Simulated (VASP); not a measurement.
Write the native input for VASP 6.6.1 that does the following.

| Property | Result |
| --- | --- |
| Task | single point |
| Functional | LDA |
| Potentials or basis | VASP PAW LDA potentials, release 64 (Sb_d_GW) |
| Cutoff | 400 eV |
| k mesh | 6 × 6 × 1 |
| Occupations | fermi-dirac, width 0.02 eV |
| Spin | no spin polarisation |
| Dipole correction | yes |
| Further INCAR settings | ALGO = Normal; EDIFF = 1e-06; NBANDS = 22; NELMDL = -8 |

The structure of Sb lies in POSCAR:

```
Sb
1.0
    4.0168873171      0.0000000000      0.0000000000
   -2.0084436585      3.4787264607      0.0000000000
    0.0000000000      0.0000000000     26.8552477996
Sb
2
Direct
    0.3333333333      0.6666666667      0.3148113270
    0.6666666667      0.3333333333      0.3750956900
```

These files were run (other wordings do the same):

INCAR

```
PREC     = Accurate       # precision mode
ENCUT    = 400            # plane-wave cutoff, eV
EDIFF    = 1E-6           # SCF threshold, eV
ISMEAR   = -1             # smearing method
SIGMA    = 0.02           # smearing width, eV
LREAL    = False          # projectors in reciprocal space
LASPH    = True           # aspherical terms in the spheres
NELM     = 120            # most SCF steps
ALGO     = Normal         # electronic algorithm
ISIF     = 2              # what is computed and relaxed
LWAVE    = False          # write WAVECAR
LCHARG   = True           # write CHGCAR
LDIPOL   = True         
IDIPOL   = 3            
DIPOL    = 0.5 0.5 0.345
LELF     = True           # ELF
LVHAR    = True         
LVACPOTAV= True         
NBANDS   = 22             # bands
GGA_COMPAT= False        
NELMDL   = -8
```

KPOINTS

```
Automatic mesh
0
Gamma
  6 6 1
```

Potentials or basis: VASP PAW LDA potentials, release 64 (Sb_d_GW).

The run is started by

```console
$ cat potpaw_LDA.64/Sb_d_GW/POTCAR > POTCAR
$ mpirun -np 1 vasp_std > vasp.out
```

Results of the run:

```yaml
Largest_force: 0.014 eV/Å
Band_gap_on_the_k_mesh: 1.14 eV (least direct gap 1.69 eV)
```

Caveat: spin-orbit coupling is left out, which moves the levels of the heavy elements.

Wall time 75 s on 1 thread of Intel(R) Xeon(R) Platinum 8259CL CPU @ 2.50GHz (Skylake/Cascade Lake), with other jobs on the host, peak memory 0.29 GiB.
